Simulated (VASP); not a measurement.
Here is a VASP 6.6.1 calculation.

Contents of INCAR:

```
PREC     = Accurate       # precision mode
ENCUT    = 520            # plane-wave cutoff, eV
EDIFF    = 1E-8           # SCF threshold, eV
ISMEAR   = -1             # smearing method
SIGMA    = 0.05           # smearing width, eV
LREAL    = F              # projectors in reciprocal space
LASPH    = T              # aspherical terms in the spheres
NELM     = 100            # most SCF steps
ALGO     = Normal         # electronic algorithm
ISIF     = 2              # what is computed and relaxed
LWAVE    = F              # write WAVECAR
LCHARG   = F              # write CHGCAR
GGA      = CA             # functional
LEFG     = T            
NBANDS   = 18             # bands
```

The input KPOINTS:

```
Automatic mesh
0
Gamma
  9 9 9
```

POSCAR

```
ScPd
1.0
    3.2830000000      0.0000000000      0.0000000000
    0.0000000000      3.2830000000      0.0000000000
    0.0000000000      0.0000000000      3.2830000000
Sc Pd
1 1
Direct
    0.3950000000      0.3950000000      0.3950000000
    0.1050000000      0.1050000000      0.1050000000
```

Potentials or basis: VASP PAW LDA potentials, release 64 (Sc_sv, Pd).

Launch:

```bash
$ cat potpaw_LDA.64/Sc_sv/POTCAR potpaw_LDA.64/Pd/POTCAR > POTCAR
$ mpirun -np 1 vasp_std > vasp.out
```

(1) Estimate the band gap on the k mesh.

(2) Estimate the pressure.

(3) Predict the largest force.

Results:

(1) zero (an odd number of electrons rules out a gap without spin polarisation).

(2) 78.6 GPa.

(3) 28.547 eV/Å.

Caveat: the cell differs from its parent crystal (shortest bond scaled by 0.58); atoms lie so close that the PAW spheres overlap strongly, which falsifies energies and pressures; the cell stands under pressure; without QUAD_EFG the Cq values of the log hold for a quadrupole moment of 1 mb, not for the nuclei; forces of over 1 eV/Å act on the atoms, so gaps and moduli don't describe the material at rest.

Timing: the VASP run behind this (2 atoms in its input) took 33 s of wall time on one MPI rank of Intel Xeon Platinum 8259CL (Skylake/Cascade Lake). The host was shared with other jobs.
